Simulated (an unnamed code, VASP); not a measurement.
This is a calculation of PtSe for VASP 6.6.1.

File INCAR:

```
SYSTEM = PtSe
PREC = Accurate
ENCUT = 520
EDIFF = 1E-7
ISMEAR = -1
SIGMA = 0.05
LREAL = .False.
LASPH = .True.
NELM = 80
ALGO = Normal
ISIF = 2
LWAVE = .False.
LCHARG = .True.
GGA = PE
LELF = .True.
LVHAR = .True.
NBANDS = 15
```

Contents of KPOINTS:

```
Automatic mesh
0
Gamma
  8 8 8
  0 0 0
```

The input POSCAR:

```
PtSe
1.0
    0.0000000000      2.7984111300      2.7984111300
    2.7984111300      0.0000000000      2.7984111300
    2.7984111300      2.7984111300      0.0000000000
Pt Se
1 1
Direct
    0.5043330000      0.4922040000      0.4999620000
    0.0043530000      0.0066350000      0.0002780000
```

Potentials or basis: VASP PAW PBE potentials, release 64 (Pt, Se).

Run with:

```sh
$ cat potpaw_PBE.64/Pt/POTCAR potpaw_PBE.64/Se/POTCAR > POTCAR
$ mpirun -np 1 vasp_std > vasp.out
```

Task: Set up the same calculation for the unnamed code. Potentials there: all-electron LAPW, scalar-relativistic.

Result: As run (the cutoff follows the program's own potentials):

The input input.yaml:

```yaml
crystal:
  lattice:
    - [0.0, 2.79841113, 2.79841113]
    - [2.79841113, 0.0, 2.79841113]
    - [2.79841113, 2.79841113, 0.0]
  atoms:
    - { symbol: Pt, position: [0.504333, 0.492204, 0.499962] }
    - { symbol: Se, position: [0.004353, 0.006635, 0.000278] }
kpoints:
  mp_grid: { grid: [8, 8, 8] }
scf:
  occupations: { method: fermi_dirac, width: 0.05 }
hamiltonian:
  xc: pbe
  pseudopotentials: { kind: all_electron, lapw: { basis_error: 0.001 } }
output:
  forces: true
  stress: true
  eigenvalues: true
  populations: true
```

Potentials or basis: all-electron LAPW, scalar-relativistic.

The run is started by

```console
$ dft run input.yaml --threads 1 --pin off --max-ram 3072MiB --backend cpu --events-out ev --progress --plain --runs-dir out
```

Both were run:

|  | VASP | unnamed code | unnamed code less VASP |
| --- | --- | --- | --- |
| gap on the k mesh at the Fermi level (eV) | none | none | - |
| pressure (GPa) | -14.5 | -14.4 | +0.09 |
| traceless stress, the component that is largest in VASP (GPa) | -0.07 | -0.06 | +0.001 |
| rms of the force components (eV/Å) | 0.049 | 0.049 | +0.0003 |

Atom by atom the forces differ by 0.000 eV/Å (rms over components). A gap of «none» marks a metal or a gap that the smearing closes. The unnamed code ran all-electron here, and VASP with PAW potentials.

Spin-orbit coupling is off throughout.

Run times:

|  | VASP | unnamed code |
| --- | --- | --- |
| wall time | not given | 164 s |
| run on | 1 core | 1 thread |
| processor | Intel Xeon Platinum 8259CL (Skylake/Cascade Lake) | Arm Neoverse V1 |
| launch command | `mpirun -np 1 vasp_std > vasp.out` | `dft run input.yaml --threads 1 --pin off --max-ram 3072MiB --backend cpu --events-out ev --progress --plain --runs-dir out` |

Each time is that of a single run on a shared host, so it is rough. A time includes anything else that the run computed. The unnamed code was a development build. These times show the scale of the cost.
